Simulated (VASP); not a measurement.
# P (Imma) in VASP: single point with PBEsol+D3(BJ)

Aim: the single point of P with PBEsol+D3(BJ).

Everything below comes from runs of VASP 6.6.1. Logs are shortened: lines on timing, memory, paths and dates and some standing lists are left out, and cuts for length are marked.

## (1) The cell of the first run

It takes space group Imma (No. 74, orthorhombic). Conventional cell: a = 3.409 Å, b = 4.959 Å, c = 3.588 Å, α = 90.00°, β = 90.00°, γ = 90.00°. Within 3.0 Å of P (site symmetry mm2) lie 6 P at 2.28 to 2.69 Å.

## (2) Single point, PBEsol+D3(BJ) (15.16 Å³/atom)

INCAR

```
ALGO = Normal
EDIFF = 1E-6
ENCUT = 520
GGA = PS
ISIF = 2
ISMEAR = 0
IVDW = 12
LASPH = True
LCHARG = False
LREAL = False
LWAVE = False
NBANDS = 12
NELM = 60
PREC = Accurate
SIGMA = 0.1
```

KPOINTS

```
k-points
0
Gamma
  18 18 18
```

POSCAR

```
P
1.0
   -1.7045968101      2.4793911746      1.7939844968
    1.7045968101     -2.4793911746      1.7939844968
    1.7045968101      2.4793911746     -1.7939844968
P
2
Direct
    0.7897255749      0.0397255749      0.7500000000
    0.2102744251      0.9602744251      0.2500000000
```

Potentials or basis: VASP PAW PBE potentials, release 64 (P).

Launch:

```sh
cat potpaw_PBE.64/P/POTCAR > POTCAR
mpirun -np 1 vasp_std > vasp.out
```

OUTCAR:

```text
EDIFF = 1E-6
   ENCUT = 520
   GGA = PS
   ISIF = 2
   ISMEAR = 0
   IVDW = 12
   LASPH = True
   LREAL = False
   NELM = 60
   PREC = Accurate
 IVDW          = 12

 ion  position               nearest neighbor table
   1  0.790  0.040  0.750-   2 2.28   2 2.28   2 2.50   2 2.50   2 2.69   2 2.69
   2  0.210  0.960  0.250-   1 2.28   1 2.28   1 2.50   1 2.50   1 2.69   1 2.69

  LATTYP: Found a body centered orthorhombic cell.
 ALAT       =     3.4091936202
 B/A-ratio  =     1.0524391963
 C/A-ratio  =     1.4545323328

  Lattice vectors:

 A1 = (   1.7045968101,  -2.4793911746,  -1.7939844968)
 A2 = (  -1.7045968101,  -2.4793911746,   1.7939844968)
 A3 = (  -1.7045968101,   2.4793911746,  -1.7939844968)

Analysis of symmetry for initial positions (statically):
=====================================================================
 Subroutine PRICEL returns:
 Original cell was already a primitive cell.

 Routine SETGRP: Setting up the symmetry group for a
 body centered orthorhombic supercell.

 Subroutine GETGRP returns: Found  8 space group operations
 (whereof  4 operations were pure point group operations)
 out of a pool of  8 trial point group operations.

The static configuration has the point symmetry C_2h.
 The point group associated with its full space group is D_2h.

Analysis of symmetry for dynamics (positions and initial velocities):
=====================================================================
 Subroutine PRICEL returns:
 Original cell was already a primitive cell.

 Routine SETGRP: Setting up the symmetry group for a
 body centered orthorhombic supercell.

 Subroutine GETGRP returns: Found  8 space group operations
 (whereof  4 operations were pure point group operations)
 out of a pool of  8 trial point group operations.

The dynamic configuration has the point symmetry C_2h.
 The point group associated with its full space group is D_2h.

 Subroutine INISYM returns: Found  8 space group operations
 (whereof  4 operations are pure point group operations),
 and found     1 'primitive' translations

----------------------------------------------------------------------------------------

                                     Primitive cell

  volume of cell :      30.3281

  direct lattice vectors                    reciprocal lattice vectors
    -1.704596810  2.479391175  1.793984497     0.000000000  0.201662410  0.278709209
     1.704596810 -2.479391175  1.793984497     0.293324496  0.000000000  0.278709209
[... 95 lines left out ...]
   PSTRESS=    0.0 pullay stress
   NELECT =      10.0000    total number of electrons
   NUPDOWN=      -1.0000    fix difference up-down
   EMIN   =  10.00;   EMAX   =-10.00  energy-range for DOS
   EFERMI =   0.00;   METHOD = LEGACY
   ISMEAR =     0;   SIGMA  =   0.10  broadening in eV -4-tet -1-fermi 0-gaus
   EFERMI_NEDOS =   21; number of points for ismear=-14 and -15
   IALGO  =     38    algorithm
   IMIX   =      4    mixing-type and parameters
     AMIX     =   0.40;   BMIX     =  1.00
     AMIX_MAG =   1.60;   BMIX_MAG =  1.00
  volume/ion in A,a.u.               =      15.16       102.33
  Fermi-wavevector in a.u.,A,eV,Ry     =   1.130992  2.137266 17.403809  1.279144
  Thomas-Fermi vector in A             =   2.267690
   LORBIT       =      0    0 simple, 1 ext, 2 COOP (PROOUT), +10 PAW based schemes
   GGA     = PS    functional components
   LHFCALC =     F    Hartree Fock is set to
   AEXX    =    0.0000 exact exchange contribution
   IVDW    =    12    specifies the selected vdW correction
   LEPSILON=     F    determine dielectric tensor
   LRPA    =     F    only Hartree local field effects (RPA)
 non-spin polarized calculation
 Gauss-broadening in eV      SIGMA  =   0.10
  energy-cutoff  :      520.00
  volume of cell :       30.33
 maximum number of plane-waves:       841
 NGX is ok and might be reduce to    28

 number of electron      10.0000000 magnetization

 Free energy of the ion-electron system (eV)
  ---------------------------------------------------
  ext. energy  EPLUGINS =         0.00000000
  ---------------------------------------------------
  free energy    TOTEN  =       -11.57193379 eV

  energy without entropy =      -11.57009347  energy(sigma->0) =      -11.57101363

 E-fermi :   9.4000     XC(G=0): -11.1727

 val. band max:        9.3967043525   @ k =  -0.4444   0.3889  -0.0000
 cond. band min:       9.4020685226   @ k =   0.4444   0.1111   0.0556
 fundamental gap:      0.0053641701
 Fermi energy:         9.4000303173

 k-point     1 :       0.0000    0.0000    0.0000
  band No.  band energies     occupation
      1      -7.1951      2.00000
      2       6.5712      2.00000
      3       6.7473      2.00000
      4       6.9677      2.00000
      5       7.1470      2.00000
      6      11.7730      0.00000
      7      12.2383      0.00000
      8      13.8384      0.00000
      9      14.1854      0.00000
     10      15.4428      0.00000
     11      15.7888      0.00000
     12      16.1403      0.00000
[... 331 lines left out ...]
 k-point    24 :      -0.2778    0.0556    0.0000
  band No.  band energies     occupation
      1      -6.2526      2.00000
      2       1.8005      2.00000
      3       5.9740      2.00000
      4       7.3395      2.00000
      5       9.1230      1.99991
      6      10.4518      0.00000
      7      11.0101      0.00000
      8      12.4944      0.00000
      9      15.2202      0.00000
     10      15.5309      0.00000
     11      16.9413      0.00000
     12      20.1688      0.00000

 [... further k-points ...]

------------------------ aborting loop because EDIFF is reached ----------------------------------------

 Edisp (eV)   -0.74579

 E8    (eV) :    -0.4423

  FORCE on cell =-STRESS in cart. coord.  units (eV):
  Direction    XX          YY          ZZ          XY          YZ          ZX
  --------------------------------------------------------------------------------------
  -------------------------------------------------------------------------------------
  Total      -0.89785    -0.85764    -0.87577     0.00000     0.00000     0.00000
  in kB     -47.43179   -45.30765   -46.26518     0.00000     0.00000     0.00000
  external pressure =      -46.33 kB  Pullay stress =        0.00 kB

 VOLUME and BASIS-vectors are now :
 -----------------------------------------------------------------------------
  energy-cutoff  :      520.00
  volume of cell :       30.33
      direct lattice vectors                 reciprocal lattice vectors
    -1.704596810  2.479391175  1.793984497     0.000000000  0.201662410  0.278709209
     1.704596810 -2.479391175  1.793984497     0.293324496  0.000000000  0.278709209
     1.704596810  2.479391175 -1.793984497     0.293324496  0.201662410  0.000000000

 POSITION                                       TOTAL-FORCE (eV/Angst)
 -----------------------------------------------------------------------------------
      0.00000      3.71909      0.14253         0.000000      0.000000      0.033467
      1.70460     -1.23970      1.65145        -0.000000     -0.000000     -0.033467
 -----------------------------------------------------------------------------------
    total drift:                               -0.000000      0.000000     -0.000000

  FREE ENERGIE OF THE ION-ELECTRON SYSTEM (eV)
  ---------------------------------------------------
  free  energy   TOTEN  =       -12.3177284501 eV

  energy  without entropy=      -12.3158881389  energy(sigma->0) =      -12.31680829
```

OSZICAR:

```text
N       E                     dE             d eps       ncg     rms          rms(c)
DAV:   1     0.168507369346E+02    0.16851E+02   -0.44941E+03 20760   0.722E+02
DAV:   2    -0.106292782835E+02   -0.27480E+02   -0.26265E+02 27388   0.111E+02
DAV:   3    -0.116060914661E+02   -0.97681E+00   -0.96587E+00 26900   0.193E+01
DAV:   4    -0.116118540048E+02   -0.57625E-02   -0.57612E-02 24408   0.178E+00
DAV:   5    -0.116118947910E+02   -0.40786E-04   -0.40786E-04 27296   0.143E-01    0.679E+00
DAV:   6    -0.115855953103E+02    0.26299E-01   -0.71115E-03 24728   0.497E-01    0.402E+00
DAV:   7    -0.115719290116E+02    0.13666E-01   -0.13518E-02 25068   0.734E-01    0.987E-02
DAV:   8    -0.115719181480E+02    0.10864E-04   -0.15727E-03 24196   0.266E-01    0.709E-02
DAV:   9    -0.115719286730E+02   -0.10525E-04   -0.53415E-05 26048   0.519E-02    0.470E-02
DAV:  10    -0.115719338564E+02   -0.51834E-05   -0.53715E-06 24784   0.165E-02    0.721E-03
DAV:  11    -0.115719337851E+02    0.71283E-07   -0.48180E-07 14836   0.405E-03
   1 F= -.12317728E+02 E0= -.12316808E+02  d E =-.184031E-02
```

stdout:

```text
POSCAR found type information on POSCAR P
 POSCAR found :  1 types and       2 ions
 scaLAPACK will be used
 -----------------------------------------------------------------------------
|                                                                             |
|                                                                             |
|     You enforced a specific xc type in the INCAR file but a different       |
|     I HOPE YOU KNOW WHAT YOU ARE DOING!                                     |
|                                                                             |
 -----------------------------------------------------------------------------

 LDA part: xc-table for (Slater+PW92), standard interpolation
 POSCAR, INCAR and KPOINTS ok, starting setup
 FFT: planning ... GRIDC
 FFT: planning ... GRID_SOFT
 FFT: planning ... GRID
 WAVECAR not read
 entering main loop
```

It took 3.6 min on 1 thread of Intel Xeon Platinum 8559C (Emerald Rapids), shared host; peak memory 0.35 GiB.

Results:

```yaml
Free_energy: -12.3177 eV
Pressure: -4.6 GPa
Largest_force: 0.033 eV/Å
Band_gap_on_the_k_mesh: zero (bands 5 and 6 overlap by 1.41 eV)
Dispersion_energy_per_atom: -0.373 eV
```

Forces in eV/Å, atoms in the order of the input:
```
P    0.000  0.000  0.033
P    0.000  0.000 -0.033
```

Stress tensor (GPa, compression positive):
```
-4.74  0.00  0.00
 0.00 -4.53  0.00
 0.00  0.00 -4.63
```

Levels at points of the mesh, in eV from the Fermi level:
```csv
k point,band 3,band 4,band 5,band 6,band 7,band 8
"(0.00, 0.00, 0.00)",-2.65,-2.43,-2.25,2.37,2.84,4.44
"(0.50, 0.00, 0.00)",-2.87,-1.62,-1.58,0.10,0.51,1.78
"(0.00, 0.50, 0.00)",-6.93,-5.52,-5.33,0.42,7.33,7.37
"(0.50, 0.50, 0.00)",-2.91,-2.91,-0.40,-0.40,0.57,0.57
"(0.50, 0.50, 0.50)",-7.73,-5.44,-5.30,0.20,7.07,8.15
```

Caveat: the cell stands under tension; the PAW data sets were made with another functional, which shifts forces and pressure a little.
